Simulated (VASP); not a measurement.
A run of VASP 6.6.1 is set up as follows.

File INCAR:

```
  PREC = Accurate
  ENCUT = 400
  EDIFF = 1E-6
  ISMEAR = 0
  SIGMA = 0.1
  LREAL = False
  LASPH = True
  NELM = 120
  ALGO = Normal
  ISIF = 2
  LWAVE = False
  LCHARG = False
  GGA = CA
  NBANDS = 46
  GGA_COMPAT = False
```

The input KPOINTS:

```
regular mesh
0
Gamma
  3 2 2
```

File POSCAR:

```
Zn4HS4
1.0
    3.8110000000      0.0000000000      0.0000000000
   -3.8110000000      6.6008460000      0.0000000000
    0.0000000000      0.0000000000      6.2340000000
Zn S H
4 4 1
Direct
    0.3333333333      0.3333333333      0.0000000000
    0.6666666667      0.1666666667      0.5000000000
    0.3333333333      0.8333333333      0.0000000000
    0.6666666667      0.6666666667      0.5000000000
    0.3333333333      0.3333333333      0.3850000000
    0.6666666667      0.1666666667      0.8850000000
    0.3333333333      0.8333333333      0.3850000000
    0.6666666667      0.6666666667      0.8850000000
   -0.1109945604     -0.1109945604      0.3535004812
```

Potentials or basis: VASP PAW LDA potentials, release 64 (Zn, S, H).

Command:

```sh
$ cat potpaw_LDA.64/Zn/POTCAR potpaw_LDA.64/S/POTCAR potpaw_LDA.64/H/POTCAR > POTCAR
$ mpirun -np 1 vasp_std > vasp.out
```

Problem. Estimate the band gap on the k mesh.

Solution. Zero (an odd number of electrons rules out a gap without spin polarisation).

Problem. Predict the largest force.

Solution. 1.235 eV/Å.

Problem. Predict the pressure.

Solution. -1.3 GPa.

Forces on the atoms (eV/Å):
```
Zn   0.000 -0.022  0.282
Zn   0.000  0.280  0.485
Zn   0.000  0.057  0.024
Zn   0.000 -0.868  0.878
S    0.000  0.044 -0.362
S    0.000 -0.051 -0.322
S    0.000  0.625 -0.708
S    0.000  0.044 -0.325
H    0.000 -0.110  0.047
```

Caveat: the k points lie up to 0.57 Å⁻¹ apart, too coarse for converged energies and pressures of a metal; an odd number of electrons without spin polarisation forces a metal; a magnetic or distorted state may lie lower.

Run time: the LDA single point behind this (9 atoms in its input) took 45 s (wall time) on one MPI rank of Intel Xeon 8481C. The host was shared with other jobs, which can slow a run.
